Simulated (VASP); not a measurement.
# CaGa2 (P6_3/mmc) in VASP: notebook

The runs below take CaGa2 through single point, relaxation of volume and atoms at fixed shape, with LDA.

Program: VASP 6.6.1. These are calculated values, not measurements. Logs are shortened: lines on timing, memory, paths and dates and some standing lists are left out, and cuts for length are marked.

## 1. The cell of the first run

The structure is hexagonal, space group P6_3/mmc (No. 194). Conventional cell: a = 4.338 Å, b = 4.338 Å, c = 7.213 Å, α = 90.00°, β = 90.00°, γ = 120.00°. Ca (site symmetry -6m2) has 12 Ga at 2.92 to 3.28 Å and 2 Ca at 3.61 Å within 3.8 Å. Within 3.4 Å of Ga (site symmetry 3m) lie 4 Ga at 2.58 to 2.99 Å and 6 Ca at 2.92 to 3.28 Å.

## 2. Single point, LDA

File INCAR:

```
PREC = Accurate ; ENCUT = 500
EDIFF = 1E-6 ; ISMEAR = -1
SIGMA = 0.1 ; LREAL = F
LASPH = T ; NELM = 120
ALGO = Normal ; ISIF = 2
LWAVE = F ; LCHARG = F
NBANDS = 45 ; GGA_COMPAT = F
```

File KPOINTS:

```
Automatic mesh
0
Gamma
  5 5 3
```

File POSCAR:

```
CaGa2
1.0
    4.3383362770      0.0000000000      0.0000000000
   -2.1691681385      3.7571094260      0.0000000000
    0.0000000000      0.0000000000      7.2132081985
Ca Ga
2 4
Direct
    0.0000000000      0.0000000000      0.2500000000
    0.0000000000      0.0000000000      0.7500000000
    0.3333333333      0.6666666667      0.0429358735
    0.6666666667      0.3333333333      0.5429358735
    0.6666666667      0.3333333333      0.9570641265
    0.3333333333      0.6666666667      0.4570641265
```

Potentials or basis: VASP PAW LDA potentials, release 64 (Ca_sv, Ga_d).

Started as:

```console
cat potpaw_LDA.64/Ca_sv/POTCAR potpaw_LDA.64/Ga_d/POTCAR > POTCAR
mpirun -np 1 vasp_std > vasp.out
```

OUTCAR:

```text
PREC = Accurate
   ENCUT = 500
   EDIFF = 1E-6
   ISMEAR = -1
   LREAL = F
   LASPH = T
   NELM = 120
   ISIF = 2

 ion  position               nearest neighbor table
   1  0.000  0.000  0.250-   3 2.92   6 2.92   3 2.92   6 2.92   3 2.92   6 2.92
   2  0.000  0.000  0.750-   4 2.92   5 2.92   4 2.92   5 2.92   4 2.92   5 2.92
   3  0.333  0.667  0.043-   5 2.58   5 2.58   5 2.58   1 2.92   1 2.92   1 2.92
   4  0.667  0.333  0.543-   6 2.58   6 2.58   6 2.58   2 2.92   2 2.92   2 2.92
   5  0.667  0.333  0.957-   3 2.58   3 2.58   3 2.58   2 2.92   2 2.92   2 2.92
   6  0.333  0.667  0.457-   4 2.58   4 2.58   4 2.58   1 2.92   1 2.92   1 2.92

  LATTYP: Found a hexagonal cell.
 ALAT       =     4.3383362770
 C/A-ratio  =     1.6626669161

  Lattice vectors:

 A1 = (   4.3383362770,   0.0000000000,   0.0000000000)
 A2 = (  -2.1691681385,   3.7571094260,   0.0000000000)
 A3 = (   0.0000000000,   0.0000000000,   7.2132081985)

Analysis of symmetry for initial positions (statically):
=====================================================================
 Subroutine PRICEL returns:
 Original cell was already a primitive cell.

 Routine SETGRP: Setting up the symmetry group for a
 hexagonal supercell.

 Subroutine GETGRP returns: Found 24 space group operations
 (whereof 12 operations were pure point group operations)
 out of a pool of 24 trial point group operations.

The static configuration has the point symmetry D_3d.
 The point group associated with its full space group is D_6h.

Analysis of symmetry for dynamics (positions and initial velocities):
=====================================================================
 Subroutine PRICEL returns:
 Original cell was already a primitive cell.

 Routine SETGRP: Setting up the symmetry group for a
 hexagonal supercell.

 Subroutine GETGRP returns: Found 24 space group operations
 (whereof 12 operations were pure point group operations)
 out of a pool of 24 trial point group operations.

The dynamic configuration has the point symmetry D_3d.
 The point group associated with its full space group is D_6h.

 Subroutine INISYM returns: Found 24 space group operations
 (whereof 12 operations are pure point group operations),
 and found     1 'primitive' translations

----------------------------------------------------------------------------------------

                                     Primitive cell

  volume of cell :     117.5724

  direct lattice vectors                    reciprocal lattice vectors
     4.338336277  0.000000000  0.000000000     0.230503109  0.133081032  0.000000000
    -2.169168138  3.757109426  0.000000000     0.000000000  0.266162064  0.000000000
     0.000000000  0.000000000  7.213208199     0.000000000  0.000000000  0.138634568

  length of vectors
     4.338336277  4.338336277  7.213208199     0.266162064  0.266162064  0.138634568

  position of ions in fractional coordinates (direct lattice)
     0.000000000  0.000000000  0.250000000
     0.000000000  0.000000000  0.750000000
     0.333333333  0.666666667  0.042935873
     0.666666667  0.333333333  0.542935873
     0.666666667  0.333333333  0.957064127
     0.333333333  0.666666667  0.457064127

  ion indices of the primitive-cell ions
   primitive index   ion index
                 1           1
                 2           2
                 3           3
                 4           4
                 5           5
                 6           6

----------------------------------------------------------------------------------------

 KPOINTS: Automatic mesh

Automatic generation of k-mesh.
 Grid dimensions read from file:
 generate k-points for:    5    5    3

 Generating k-lattice:

  Cartesian coordinates                     Fractional coordinates (reciprocal lattice)
     0.046100622  0.026616206  0.000000000     0.200000000 -0.000000000  0.000000000
     0.000000000  0.053232413  0.000000000     0.000000000  0.200000000  0.000000000
     0.000000000  0.000000000  0.046211523     0.000000000  0.000000000  0.333333333

  Length of vectors
     0.053232413  0.053232413  0.046211523

  Shift w.r.t. Gamma in fractional coordinates (k-lattice)
     0.000000000  0.000000000  0.000000000

 Subroutine IBZKPT returns following result:
 ===========================================

 Found     10 irreducible k-points:

 Following reciprocal coordinates:
            Coordinates               Weight
  0.000000  0.000000  0.000000      1.000000
  0.200000  0.000000  0.000000      6.000000
  0.400000  0.000000  0.000000      6.000000
  0.200000  0.200000  0.000000      6.000000
  0.400000  0.200000  0.000000      6.000000
  0.000000  0.000000  0.333333      2.000000
  0.200000  0.000000  0.333333     12.000000
  0.400000  0.000000  0.333333     12.000000
  0.200000  0.200000  0.333333     12.000000
  0.400000  0.200000  0.333333     12.000000
   k-points           NKPTS =     10   k-points in BZ     NKDIM =     10   number of bands    NBANDS=     45
   number of dos      NEDOS =    301   number of ions     NIONS =      6
   total plane-waves  NPLWV =  55296
   dimension x,y,z NGX =    32 NGY =   32 NGZ =   54
   dimension x,y,z NGXF=    64 NGYF=   64 NGZF=  108
   ions per type =               2   4
   NGX,Y,Z   is equivalent  to a cutoff of  12.26, 12.26, 12.45 a.u.
   NGXF,Y,Z  is equivalent  to a cutoff of  24.52, 24.52, 24.89 a.u.
 SYSTEM =  unknown system
   PREC   = accura    normal or accurate (medium, high low for compatibility)
   ISTART =      0    job   : 0-new  1-cont  2-samecut
   ICHARG =      2    charge: 1-file 2-atom 10-const
   ISPIN  =      1    spin polarized calculation?
   LNONCOLLINEAR =      F non collinear calculations
   LSORBIT =      F    spin-orbit coupling
   LASPH  =      T    aspherical Exc in radial PAW
   ENCUT  =  500.0 eV  36.75 Ry    6.06 a.u.   7.91  7.91 13.15*2*pi/ulx,y,z
   NELM   =    120;   NELMIN=  2; NELMDL= -5     # of ELM steps
   EDIFF  = 0.1E-05   stopping-criterion for ELM
   LREAL  =      F    real-space projection
   EDIFFG = 0.1E-04   stopping-criterion for IOM
   NSW    =      0    number of steps for IOM
   IBRION =     -1    ionic relax: 0-MD 1-quasi-New 2-CG
   NFREE  =      0    steps in history (QN), initial steepest desc. (CG)
   ISIF   =      2    stress and relaxation
   ISYM   =      2    0-nonsym 1-usesym 2-fastsym
   POTIM  = 0.5000    time-step for ionic-motion
   TEBEG  =    0.0;   TEEND  =   0.0 temperature during run
   PSTRESS=    0.0 pullay stress
   NELECT =      72.0000    total number of electrons
   NUPDOWN=      -1.0000    fix difference up-down
   EMIN   =  10.00;   EMAX   =-10.00  energy-range for DOS
   EFERMI =   0.00;   METHOD = LEGACY
   ISMEAR =    -1;   SIGMA  =   0.10  broadening in eV -4-tet -1-fermi 0-gaus
   EFERMI_NEDOS =   21; number of points for ismear=-14 and -15
   IALGO  =     38    algorithm
   IMIX   =      4    mixing-type and parameters
     AMIX     =   0.40;   BMIX     =  1.00
     AMIX_MAG =   1.60;   BMIX_MAG =  1.00
  volume/ion in A,a.u.               =      19.60       132.24
  Fermi-wavevector in a.u.,A,eV,Ry     =   1.390221  2.627137 26.296173  1.932714
  Thomas-Fermi vector in A             =   2.514177
   LORBIT       =      0    0 simple, 1 ext, 2 COOP (PROOUT), +10 PAW based schemes
   GGA     = CA    functional components
   LHFCALC =     F    Hartree Fock is set to
   AEXX    =    0.0000 exact exchange contribution
   IVDW    =     0    specifies the selected vdW correction
   LEPSILON=     F    determine dielectric tensor
   LRPA    =     F    only Hartree local field effects (RPA)
 non-spin polarized calculation
  energy-cutoff  :      500.00
  volume of cell :      117.57
 maximum number of plane-waves:      2996
 NGX is ok and might be reduce to    32

 number of electron      72.0000007 magnetization

 Free energy of the ion-electron system (eV)
  ---------------------------------------------------
  ext. energy  EPLUGINS =         0.00000000
  ---------------------------------------------------
  free energy    TOTEN  =       -22.41502641 eV

  energy without entropy =      -22.37810363  energy(sigma->0) =      -22.39656502

 E-fermi :   5.1785     XC(G=0): -10.9687

 val. band max:        5.1695408345   @ k =   0.4000   0.0000   0.0000
 cond. band min:       5.3495365498   @ k =   0.4000   0.0000   0.3333
 fundamental gap:      0.1799957153
 Fermi energy:         5.1784717531

 k-point     1 :       0.0000    0.0000    0.0000
  band No.  band energies     occupation
      1     -35.0217      2.00000
      2     -35.0049      2.00000
      3     -16.5620      2.00000
      4     -16.3983      2.00000
      5     -16.3983      2.00000
      6     -16.3723      2.00000
[... 37 lines left out ...]
     44       8.5866      0.00000
     45       8.7949      0.00000

 k-point     2 :       0.2000    0.0000    0.0000
  band No.  band energies     occupation
      1     -35.0204      2.00000
      2     -35.0039      2.00000
      3     -16.5549      2.00000
      4     -16.4228      2.00000
      5     -16.4028      2.00000
      6     -16.3914      2.00000
[... 37 lines left out ...]
     44       8.7721      0.00000
     45       9.4111      0.00000

 k-point     3 :       0.4000    0.0000    0.0000
  band No.  band energies     occupation
      1     -35.0185      2.00000
      2     -35.0021      2.00000
      3     -16.5435      2.00000
      4     -16.4614      2.00000
      5     -16.4223      2.00000
      6     -16.4102      2.00000
[... 37 lines left out ...]
     44       9.3818      0.00000
     45      10.3724      0.00000

 k-point     4 :       0.2000    0.2000    0.0000
  band No.  band energies     occupation
      1     -35.0188      2.00000
      2     -35.0025      2.00000
      3     -16.5457      2.00000
      4     -16.4475      2.00000
      5     -16.4159      2.00000
      6     -16.4111      2.00000
[... 229 lines left out ...]
     44       9.3991      0.00000
     45       9.5532      0.00000

 k-point     9 :       0.2000    0.2000    0.3333
  band No.  band energies     occupation
      1     -35.0148      2.00000
      2     -35.0066      2.00000
      3     -16.4934      2.00000
      4     -16.4388      2.00000
      5     -16.4206      2.00000
      6     -16.4087      2.00000
[... 37 lines left out ...]
     44       9.4864      0.00000
     45       9.7173      0.00000

 k-point    10 :       0.4000    0.2000    0.3333
  band No.  band energies     occupation
      1     -35.0138      2.00000
      2     -35.0057      2.00000
      3     -16.4887      2.00000
      4     -16.4495      2.00000
      5     -16.4313      2.00000
      6     -16.4195      2.00000
[... 37 lines left out ...]
     44       9.3896      0.00000
     45       9.7974      0.00000

------------------------ aborting loop because EDIFF is reached ----------------------------------------

  FORCE on cell =-STRESS in cart. coord.  units (eV):
  Direction    XX          YY          ZZ          XY          YZ          ZX
  --------------------------------------------------------------------------------------
  -------------------------------------------------------------------------------------
  Total        0.7065046      0.7065046     -0.8589971      0.0000000     -0.0000000      0.0000000
  in kB        9.6276441      9.6276441    -11.7056825      0.0000000     -0.0000000      0.0000000
  external PRESSURE =       2.5165352 kB  Pullay stress =       0.0000000 kB

 VOLUME and BASIS-vectors are now :
 -----------------------------------------------------------------------------
  energy-cutoff  :      500.00
  volume of cell :      117.57
      direct lattice vectors                 reciprocal lattice vectors
     4.338336277  0.000000000  0.000000000     0.230503109  0.133081032  0.000000000
    -2.169168138  3.757109426  0.000000000     0.000000000  0.266162064  0.000000000
     0.000000000  0.000000000  7.213208199     0.000000000  0.000000000  0.138634568

 POSITION                                       TOTAL-FORCE (eV/Angst)
 -----------------------------------------------------------------------------------
      0.00000      0.00000      1.80330        -0.000000      0.000000      0.000000
      0.00000      0.00000      5.40991        -0.000000      0.000000     -0.000000
     -0.00000      2.50474      0.30971        -0.000000      0.000000     -0.003860
      2.16917      1.25237      3.91631         0.000000     -0.000000     -0.003860
      2.16917      1.25237      6.90350         0.000000     -0.000000      0.003860
     -0.00000      2.50474      3.29690         0.000000      0.000000      0.003860
 -----------------------------------------------------------------------------------
    total drift:                               -0.000000      0.000000      0.000000

  FREE ENERGIE OF THE ION-ELECTRON SYSTEM (eV)
  ---------------------------------------------------
  free  energy   TOTEN  =       -22.4150264149 eV

  energy  without entropy=      -22.3781036301  energy(sigma->0) =      -22.39656502
```

Run time: 35 s. Hardware: 1 thread of Intel Xeon 8481C, shared host; peak memory 0.2 GiB.

Results:

- Free energy: -22.4150 eV
- Pressure: 0.3 GPa
- Largest force: 0.004 eV/Å
- Band gap on the k mesh: zero (bands 36 and 37 overlap by 0.97 eV)

Forces in eV/Å, atoms in the order of the input:
```
Ca   0.000  0.000  0.000
Ca   0.000  0.000  0.000
Ga   0.000  0.000 -0.004
Ga   0.000  0.000 -0.004
Ga   0.000  0.000  0.004
Ga   0.000  0.000  0.004
```

## 3. Relaxation of volume and atoms at fixed shape, LDA

This run uses another cell than the first one, of 21.05 Å³/atom.

File INCAR:

```
PREC = Accurate
ENCUT = 500
EDIFF = 1E-7
ISMEAR = -1
SIGMA = 0.1
LREAL = False
LASPH = True
NELM = 120
ALGO = Normal
ISIF = 8
LWAVE = False
LCHARG = False
IBRION = 2
NSW = 80
EDIFFG = -0.01
GGA_COMPAT = False
NELMIN = 4
```

KPOINTS is that of step 2.

File POSCAR:

```
CaGa2
1.0
    4.4432618000      0.0000000000      0.0000000000
   -2.2216309000      3.8479775900      0.0000000000
    0.0000000000      0.0000000000      7.3876643900
Ca Ga
2 4
Direct
    0.0000000000      0.0000000000      0.2500000000
    0.0000000000      0.0000000000      0.7500000000
    0.3333333300      0.6666666700      0.0425257300
    0.6666666700      0.3333333300      0.5425257300
    0.6666666700      0.3333333300      0.9574742700
    0.3333333300      0.6666666700      0.4574742700
```

Potentials or basis: VASP PAW LDA potentials, release 64 (Ca_sv, Ga_d).

Started as:

```console
cat potpaw_LDA.64/Ca_sv/POTCAR potpaw_LDA.64/Ga_d/POTCAR > POTCAR
mpirun -np 1 vasp_std > vasp.out
```

OUTCAR:

```text
PREC = Accurate
   ENCUT = 500
   EDIFF = 1E-7
   ISMEAR = -1
   LREAL = False
   LASPH = True
   NELM = 120
   ISIF = 8
   IBRION = 2
   NSW = 80
   EDIFFG = -0.01
   NELMIN = 4

 ion  position               nearest neighbor table
   1  0.000  0.000  0.250-   3 2.99   6 2.99   3 2.99   6 2.99   3 2.99   6 2.99
   2  0.000  0.000  0.750-   4 2.99   5 2.99   4 2.99   5 2.99   4 2.99   5 2.99
   3  0.333  0.667  0.043-   5 2.64   5 2.64   5 2.64   1 2.99   1 2.99   1 2.99
   4  0.667  0.333  0.543-   6 2.64   6 2.64   6 2.64   2 2.99   2 2.99   2 2.99
   5  0.667  0.333  0.957-   3 2.64   3 2.64   3 2.64   2 2.99   2 2.99   2 2.99
   6  0.333  0.667  0.457-   4 2.64   4 2.64   4 2.64   1 2.99   1 2.99   1 2.99

  LATTYP: Found a hexagonal cell.
 ALAT       =     4.4432618000
 C/A-ratio  =     1.6626669151

  Lattice vectors:

 A1 = (   4.4432618000,   0.0000000000,   0.0000000000)
 A2 = (  -2.2216309000,   3.8479775900,   0.0000000000)
[... 178 lines left out ...]
  -------------------------------------------------------------------------------------
  Total       -2.7861244     -2.7861244     -3.1109358      0.0000000     -0.0000000      0.0000000
  in kB      -35.3402404    -35.3402403    -39.4602684      0.0000000     -0.0000000      0.0000000
  external PRESSURE =     -36.7135830 kB  Pullay stress =       0.0000000 kB
[... 67 lines left out ...]
--------------------------------------- Ionic step        3  -------------------------------------------

 number of electron      72.0000003 magnetization

 Free energy of the ion-electron system (eV)
  ---------------------------------------------------
  ext. energy  EPLUGINS =         0.00000000
  ---------------------------------------------------
  free energy    TOTEN  =       -22.41683485 eV

  energy without entropy =      -22.37935123  energy(sigma->0) =      -22.39809304

 E-fermi :   5.1454     XC(G=0): -10.9501

 val. band max:        5.1347829033   @ k =   0.4000  -0.0000   0.0000
 cond. band min:       5.3140163549   @ k =   0.4000  -0.0000   0.3333
 fundamental gap:      0.1792334516
 Fermi energy:         5.1453571288

 k-point     1 :       0.0000    0.0000    0.0000
  band No.  band energies     occupation
      1     -35.0621      2.00000
      2     -35.0457      2.00000
      3     -16.5992      2.00000
      4     -16.4372      2.00000
      5     -16.4372      2.00000
      6     -16.4115      2.00000
[... 482 lines left out ...]
  FREE ENERGIE OF THE ION-ELECTRON SYSTEM (eV)
  ---------------------------------------------------
  free  energy   TOTEN  =       -22.4168348476 eV

  energy  without entropy=      -22.3793512254  energy(sigma->0) =      -22.39809304

 reached required accuracy - stopping structural energy minimisation
```

OSZICAR:

```text
N       E                     dE             d eps       ncg     rms          rms(c)
DAV:   1     0.708014947161E+03    0.70801E+03   -0.34150E+04   860   0.265E+03
DAV:   2     0.737072659027E+02   -0.63431E+03   -0.62335E+03   892   0.635E+02
DAV:   3    -0.143638643716E+02   -0.88071E+02   -0.86782E+02   965   0.192E+02
[... 27 lines left out ...]
DAV:   4    -0.224168599826E+02    0.47771E-04   -0.33819E-04  1186   0.107E-01    0.290E-02
DAV:   5    -0.224168366212E+02    0.23361E-04   -0.65956E-05  1184   0.488E-02    0.643E-03
DAV:   6    -0.224168353133E+02    0.13079E-05   -0.45084E-06  1160   0.198E-02    0.395E-03
DAV:   7    -0.224168348607E+02    0.45260E-06   -0.12717E-06  1237   0.927E-03    0.102E-03
DAV:   8    -0.224168348476E+02    0.13189E-07   -0.12094E-07   613   0.272E-03
   3 F= -.22416835E+02 E0= -.22398093E+02  d E =-.101265E+00
```

It took 78 s on 1 thread of Intel Xeon 8481C, shared host; peak memory 0.21 GiB.

Results:

| Item | Value |
| --- | --- |
| Free energy | -22.4168 eV |
| Relaxed volume | 19.67 Å³/atom |
| Relaxed cell | a = 4.344 Å, b = 4.344 Å, c = 7.223 Å, α = 90.00°, β = 90.00°, γ = 120.00° |
| Space group after relaxing (to 0.1 Å) | P6_3/mmc (No. 194) |
| Energy gained by relaxing | 16.9 meV/atom |
| Ionic steps | 3 |
| Pressure after relaxing | 0.0 GPa |
| Largest force after relaxing | 0.008 eV/Å |
| Band gap on the k mesh | zero (bands 36 and 37 overlap by 0.97 eV) |

Forces in eV/Å, atoms in the order of the input:
```
Ca   0.000  0.000  0.000
Ca   0.000  0.000  0.000
Ga   0.000  0.000  0.008
Ga   0.000  0.000  0.008
Ga   0.000  0.000 -0.008
Ga   0.000  0.000 -0.008
```

The path:
| step | energy change (eV) | largest force (eV/Å) | pressure (GPa) | volume (Å³) |
| --- | --- | --- | --- | --- |
| 1 | 0.0000 | 0.0199 | -3.67 | 126.31 |
| 2 | -0.1011 | 0.0072 | 0.19 | 117.70 |
| 3 | -0.1013 | 0.0080 | 0.00 | 118.03 |

Final structure:
```xyz
6
Lattice="4.3440 0.0000 0.0000 -2.1720 3.7620 0.0000 0.0000 0.0000 7.2226" Properties=species:S:1:pos:R:3 pbc="T T T"
Ca    0.0000    0.0000    1.8057
Ca    0.0000    0.0000    5.4170
Ga    0.0000    2.5080    0.3080
Ga    2.1720    1.2540    3.9194
Ga    2.1720    1.2540    6.9146
Ga    0.0000    2.5080    3.3033
```

The gap in the log of VASP goes by the Fermi energy; the results here count the filled bands.